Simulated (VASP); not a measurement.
# GaN (P1) in VASP: single point with PBE

Aim: the single point of GaN with PBE.

Program: VASP 6.6.1. These are calculated values, not measurements. Logs are shortened: lines on timing, memory, paths and dates and some standing lists are left out, and cuts for length are marked.

## 1. The cell of the first run

The typed cell holds 8 atoms: a = 4.472 Å, b = 4.463 Å, c = 4.490 Å, α = 90.13°, β = 90.41°, γ = 89.90°.

## 2. Single point, PBE (atoms moved at random and the cell strained at random)

INCAR reads:

```
  PREC = Accurate
  ENCUT = 520
  EDIFF = 1E-7
  ISMEAR = 0
  SIGMA = 0.05
  LREAL = False
  LASPH = True
  NELM = 80
  ALGO = Normal
  ISIF = 2
  LWAVE = False
  LCHARG = False
  GGA = PE
  NBANDS = 46
```

KPOINTS reads:

```
Automatic mesh
0
Gamma
  6 6 6
```

POSCAR reads:

```
GaN
1.0
    4.4723751470     -0.0038670784      0.0161872367
    0.0038670784     -4.4630079279      0.0051246340
   -0.0161872367      0.0051246340     -4.4898677638
Ga N
4 4
Direct
   -0.0196228283      0.5072952072      0.4757808054
    0.4505363372      0.0495851299      0.6234406764
    0.4874947271      0.5291521484      0.0031773972
   -0.1560464297      0.0380283572     -0.0531238224
    0.9013987316      0.6888819706      0.7482071749
    0.2788702704      0.2680763203      0.7267273837
    0.2670220495      0.7590044582      0.2764059448
    0.7903471422      0.1599764081      0.1993844400
```

Potentials or basis: VASP PAW PBE potentials, release 64 (Ga_d, N).

Started as:

```console
$ cat potpaw_PBE.64/Ga_d/POTCAR potpaw_PBE.64/N/POTCAR > POTCAR
$ mpirun -np 1 vasp_std > vasp.out
```

OUTCAR:

```text
PREC = Accurate
   ENCUT = 520
   EDIFF = 1E-7
   ISMEAR = 0
   LREAL = False
   LASPH = True
   NELM = 80
   ISIF = 2
   GGA = PE

 ion  position               nearest neighbor table
   1  0.980  0.507  0.476-   5 1.51   7 1.93   6 2.04   8 2.16
   2  0.451  0.050  0.623-   6 1.33   7 2.18   4 2.27   3 2.74   3 2.89
   3  0.487  0.529  0.003-   7 1.88   6 1.94   5 2.30   8 2.30   4 2.72   2 2.74   4 2.79   2 2.89

   4  0.844  0.038  0.947-   8 1.28   5 1.81   2 2.27   3 2.72   3 2.79
   5  0.901  0.689  0.748-   1 1.51   4 1.81   3 2.30
   6  0.279  0.268  0.727-   2 1.33   3 1.94   1 2.04
   7  0.267  0.759  0.276-   3 1.88   1 1.93   2 2.18
   8  0.790  0.160  0.199-   4 1.28   1 2.16   3 2.30

  LATTYP: Found a triclinic cell.
 ALAT       =     4.4630125454
 B/A-ratio  =     1.4144737873
 C/A-ratio  =     1.7322226219
 COS(alpha) =     0.0003117679
 COS(beta)  =     0.5769653233
 COS(gamma) =     0.7057473119

  Lattice vectors:

 A1 = (   0.0038670784,  -4.4630079279,   0.0051246340)
 A2 = (  -4.4685080686,  -4.4591408495,  -0.0110626027)
 A3 = (   4.4600549887,  -4.4617503723,  -4.4685558931)

Analysis of symmetry for initial positions (statically):
=====================================================================
 Subroutine PRICEL returns:
 Original cell was already a primitive cell.

 Routine SETGRP: Setting up the symmetry group for a
 triclinic supercell.

 Subroutine GETGRP returns: Found  1 space group operations
 (whereof  1 operations were pure point group operations)
 out of a pool of  2 trial point group operations.

The static configuration has the point symmetry C_1 .

Analysis of symmetry for dynamics (positions and initial velocities):
=====================================================================
 Subroutine PRICEL returns:
 Original cell was already a primitive cell.

 Routine SETGRP: Setting up the symmetry group for a
 triclinic supercell.

 Subroutine GETGRP returns: Found  1 space group operations
 (whereof  1 operations were pure point group operations)
 out of a pool of  2 trial point group operations.

The dynamic configuration has the point symmetry C_1 .

 Subroutine INISYM returns: Found  1 space group operations
 (whereof  1 operations are pure point group operations),
 and found     1 'primitive' translations

----------------------------------------------------------------------------------------

                                     Primitive cell

  volume of cell :      89.6175

  direct lattice vectors                    reciprocal lattice vectors
     4.472375147 -0.003867078  0.016187237     0.223597922  0.000192816 -0.000805913
     0.003867078 -4.463007928  0.005124634    -0.000192816 -0.224064592 -0.000255047
    -0.016187237  0.005124634 -4.489867764     0.000805913 -0.000255047 -0.222726905

  length of vectors
     4.472406113  4.463012545  4.489899868     0.223599458  0.224064821  0.222728509

  position of ions in fractional coordinates (direct lattice)
     0.980377172  0.507295207  0.475780805
     0.450536337  0.049585130  0.623440676
     0.487494727  0.529152148  0.003177397
     0.843953570  0.038028357  0.946876178
     0.901398732  0.688881971  0.748207175
     0.278870270  0.268076320  0.726727384
     0.267022049  0.759004458  0.276405945
     0.790347142  0.159976408  0.199384440

  ion indices of the primitive-cell ions
   primitive index   ion index
                 1           1
                 2           2
                 3           3
                 4           4
                 5           5
                 6           6
                 7           7
                 8           8

----------------------------------------------------------------------------------------

 KPOINTS: Automatic mesh

Automatic generation of k-mesh.
 Grid dimensions read from file:
 generate k-points for:    6    6    6

 Generating k-lattice:

  Cartesian coordinates                     Fractional coordinates (reciprocal lattice)
     0.037266320  0.000032136 -0.000134319     0.166666667 -0.000000000  0.000000000
    -0.000032136 -0.037344099 -0.000042508    -0.000000000  0.166666667  0.000000000
     0.000134319 -0.000042508 -0.037121151     0.000000000  0.000000000  0.166666667

  Length of vectors
     0.037266576  0.037344137  0.037121418

  Shift w.r.t. Gamma in fractional coordinates (k-lattice)
     0.000000000  0.000000000  0.000000000

 Subroutine IBZKPT returns following result:
 ===========================================

 Found    112 irreducible k-points:

 Following reciprocal coordinates:
            Coordinates               Weight
  0.000000  0.000000  0.000000      1.000000
  0.166667 -0.000000  0.000000      2.000000
  0.333333 -0.000000  0.000000      2.000000
  0.500000 -0.000000 -0.000000      1.000000
  0.000000  0.166667 -0.000000      2.000000
  0.166667  0.166667 -0.000000      2.000000
[... 16 lines left out ...]
  0.333333 -0.000000  0.166667      2.000000
  0.500000 -0.000000  0.166667      2.000000
 [... further k-points ...]
   k-points           NKPTS =    112   k-points in BZ     NKDIM =    112   number of bands    NBANDS=     46
   number of dos      NEDOS =    301   number of ions     NIONS =      8
   total plane-waves  NPLWV =  46656
   dimension x,y,z NGX =    36 NGY =   36 NGZ =   36
   dimension x,y,z NGXF=    72 NGYF=   72 NGZF=   72
   ions per type =               4   4
   NGX,Y,Z   is equivalent  to a cutoff of  13.38, 13.41, 13.33 a.u.
   NGXF,Y,Z  is equivalent  to a cutoff of  26.76, 26.82, 26.66 a.u.
 SYSTEM =  unknown system
   PREC   = accura    normal or accurate (medium, high low for compatibility)
   ISTART =      0    job   : 0-new  1-cont  2-samecut
   ICHARG =      2    charge: 1-file 2-atom 10-const
   ISPIN  =      1    spin polarized calculation?
   LNONCOLLINEAR =      F non collinear calculations
   LSORBIT =      F    spin-orbit coupling
   LASPH  =      T    aspherical Exc in radial PAW
   ENCUT  =  520.0 eV  38.22 Ry    6.18 a.u.   8.32  8.30  8.35*2*pi/ulx,y,z
   NELM   =     80;   NELMIN=  2; NELMDL= -5     # of ELM steps
   EDIFF  = 0.1E-06   stopping-criterion for ELM
   LREAL  =      F    real-space projection
   EDIFFG = 0.1E-05   stopping-criterion for IOM
   NSW    =      0    number of steps for IOM
   IBRION =     -1    ionic relax: 0-MD 1-quasi-New 2-CG
   NFREE  =      0    steps in history (QN), initial steepest desc. (CG)
   ISIF   =      2    stress and relaxation
   ISYM   =      2    0-nonsym 1-usesym 2-fastsym
   POTIM  = 0.5000    time-step for ionic-motion
   TEBEG  =    0.0;   TEEND  =   0.0 temperature during run
   PSTRESS=    0.0 pullay stress
   NELECT =      72.0000    total number of electrons
   NUPDOWN=      -1.0000    fix difference up-down
   EMIN   =  10.00;   EMAX   =-10.00  energy-range for DOS
   EFERMI =   0.00;   METHOD = LEGACY
   ISMEAR =     0;   SIGMA  =   0.05  broadening in eV -4-tet -1-fermi 0-gaus
   EFERMI_NEDOS =   21; number of points for ismear=-14 and -15
   IALGO  =     38    algorithm
   IMIX   =      4    mixing-type and parameters
     AMIX     =   0.40;   BMIX     =  1.00
     AMIX_MAG =   1.60;   BMIX_MAG =  1.00
  volume/ion in A,a.u.               =      11.20        75.60
  Fermi-wavevector in a.u.,A,eV,Ry     =   1.521907  2.875987 31.513816  2.316200
  Thomas-Fermi vector in A             =   2.630558
   LORBIT       =      0    0 simple, 1 ext, 2 COOP (PROOUT), +10 PAW based schemes
   GGA     = PE    functional components
   LHFCALC =     F    Hartree Fock is set to
   AEXX    =    0.0000 exact exchange contribution
   IVDW    =     0    specifies the selected vdW correction
   LEPSILON=     F    determine dielectric tensor
   LRPA    =     F    only Hartree local field effects (RPA)
 non-spin polarized calculation
 Gauss-broadening in eV      SIGMA  =   0.05
  energy-cutoff  :      520.00
  volume of cell :       89.62
 maximum number of plane-waves:      2440
 NGX is ok and might be reduce to    36
   NGX = 17   NGY = 17   NGZ = 17

 number of electron      72.0000005 magnetization

 Free energy of the ion-electron system (eV)
  ---------------------------------------------------
  ext. energy  EPLUGINS =         0.00000000
  ---------------------------------------------------
  free energy    TOTEN  =       -23.61410273 eV

  energy without entropy =      -23.61391861  energy(sigma->0) =      -23.61401067

 E-fermi :   6.1125     XC(G=0): -11.7518

 val. band max:        6.0615525295   @ k =   0.5000   0.5000   0.3333
 cond. band min:       6.1536920368   @ k =   0.5000   0.5000   0.5000
 fundamental gap:      0.0921395072
 Fermi energy:         6.1125424264

 k-point     1 :       0.0000    0.0000    0.0000
  band No.  band energies     occupation
      1     -13.7154      2.00000
      2     -13.3375      2.00000
      3     -11.2183      2.00000
      4     -10.1816      2.00000
      5      -9.9609      2.00000
      6      -9.8913      2.00000
[... 38 lines left out ...]
     45      15.4065      0.00000
     46      16.1363      0.00000

 k-point     2 :       0.1667   -0.0000    0.0000
  band No.  band energies     occupation
      1     -13.6928      2.00000
      2     -13.3483      2.00000
      3     -11.2136      2.00000
      4     -10.1849      2.00000
      5      -9.9555      2.00000
      6      -9.8753      2.00000
[... 38 lines left out ...]
     45      15.3483      0.00000
     46      15.7505      0.00000

 k-point     3 :       0.3333   -0.0000    0.0000
  band No.  band energies     occupation
      1     -13.6421      2.00000
      2     -13.3751      2.00000
      3     -11.2040      2.00000
      4     -10.1908      2.00000
      5      -9.9461      2.00000
      6      -9.8377      2.00000
[... 1018 lines left out ...]
     45      14.7683      0.00000
     46      15.6166      0.00000

 k-point    24 :       0.5000   -0.0000    0.1667
  band No.  band energies     occupation
      1     -13.5958      2.00000
      2     -13.3901      2.00000
      3     -11.2058      2.00000
      4     -10.1886      2.00000
      5      -9.9516      2.00000
      6      -9.8075      2.00000
[... 38 lines left out ...]
     45      14.3678      0.00000
     46      15.0618      0.00000

 [... further k-points ...]

------------------------ aborting loop because EDIFF is reached ----------------------------------------

  FORCE on cell =-STRESS in cart. coord.  units (eV):
  Direction    XX          YY          ZZ          XY          YZ          ZX
  --------------------------------------------------------------------------------------
  -------------------------------------------------------------------------------------
  Total       26.4919913     52.4458677     74.0827865     32.6324714     43.1476663     23.2102401
  in kB      473.6224827    937.6245750   1324.4483188    583.4016774    771.3918009    414.9515011
  external PRESSURE =     911.8984589 kB  Pullay stress =       0.0000000 kB

 VOLUME and BASIS-vectors are now :
 -----------------------------------------------------------------------------
  energy-cutoff  :      520.00
  volume of cell :       89.62
      direct lattice vectors                 reciprocal lattice vectors
     4.472375147 -0.003867078  0.016187237     0.223597922  0.000192816 -0.000805913
     0.003867078 -4.463007928  0.005124634    -0.000192816 -0.224064592 -0.000255047
    -0.016187237  0.005124634 -4.489867764     0.000805913 -0.000255047 -0.222726905

 POSITION                                       TOTAL-FORCE (eV/Angst)
 -----------------------------------------------------------------------------------
      4.37887     -2.26542     -2.11772         4.366387      7.979146     13.139842
      2.00507     -0.21985     -2.79162        20.098750     31.098662     19.273156
      2.18225     -2.36348     -0.00366        -0.207695      0.012205     -0.911442
      3.75930     -0.16813     -4.23749        13.373027     21.670569     40.110036
      4.02195     -3.07414     -3.34123        -7.159998     -8.032120    -12.444839
      1.23649     -1.19378     -3.25702       -21.862418    -28.437894    -14.303099
      1.19268     -3.38706     -1.23281         1.467013     -0.105708     -0.223552
      3.53212     -0.71601     -0.88160       -10.075065    -24.184860    -44.640103
 -----------------------------------------------------------------------------------
    total drift:                               -0.000717      0.000789      0.000777

  FREE ENERGIE OF THE ION-ELECTRON SYSTEM (eV)
  ---------------------------------------------------
  free  energy   TOTEN  =       -23.6141027279 eV

  energy  without entropy=      -23.6139186086  energy(sigma->0) =      -23.61401067
```

Run time: 8.3 min. Hardware: 1 thread of Intel Xeon 6975P-C, shared host; peak memory 0.44 GiB.

Results:

```
Free energy            : -23.6141 eV
Pressure               : 91.2 GPa
Largest force          : 51.761 eV/Å
Band gap on the k mesh : zero (band 36 reaches 6.15 eV, above the bottom of band 37 at 5.81 eV)
```

Forces in eV/Å, atoms in the order of the input:
```
Ga    4.366   7.979  13.140
Ga   20.099  31.099  19.273
Ga   -0.208   0.012  -0.911
Ga   13.373  21.671  40.110
N    -7.160  -8.032 -12.445
N   -21.862 -28.438 -14.303
N     1.467  -0.106  -0.224
N   -10.075 -24.185 -44.640
```

Levels at points of the mesh, in eV from the Fermi level:
| k point | band 32 | band 33 | band 34 | band 35 | band 36 | band 37 | band 38 | band 39 | band 40 | band 41 |
| --- | --- | --- | --- | --- | --- | --- | --- | --- | --- | --- |
| (0.00, 0.00, 0.00) | -2.51 | -2.28 | -1.48 | -0.88 | -0.46 | -0.31 | 0.76 | 2.12 | 3.70 | 4.38 |
| (0.50, 0.00, 0.00) | -2.97 | -2.70 | -2.05 | -1.58 | -0.84 | 1.92 | 2.65 | 3.67 | 4.03 | 5.92 |
| (0.00, 0.50, 0.00) | -2.68 | -2.31 | -1.76 | -1.24 | -0.74 | 1.52 | 2.34 | 4.04 | 4.61 | 5.51 |
| (0.50, 0.50, 0.00) | -2.71 | -1.86 | -1.55 | -0.86 | -0.26 | 0.91 | 3.77 | 4.39 | 4.95 | 6.33 |
| (0.00, 0.00, 0.50) | -3.35 | -2.33 | -1.77 | -1.24 | -0.83 | 1.43 | 2.94 | 3.24 | 4.02 | 6.01 |
| (0.50, 0.00, 0.50) | -2.92 | -1.98 | -1.27 | -1.08 | -0.28 | 2.20 | 3.10 | 4.46 | 4.78 | 5.53 |
| (0.00, 0.50, 0.50) | -2.82 | -2.60 | -1.44 | -1.11 | -0.56 | 2.49 | 3.62 | 3.94 | 5.20 | 5.59 |
| (0.50, 0.50, 0.50) | -1.53 | -1.35 | -1.21 | -0.69 | 0.04 | 1.18 | 2.78 | 3.36 | 4.83 | 5.49 |

Caveat: the cell differs from its parent crystal (atoms moved at random and the cell strained at random); forces of over 1 eV/Å act on the atoms, so gaps and moduli don't describe the material at rest.
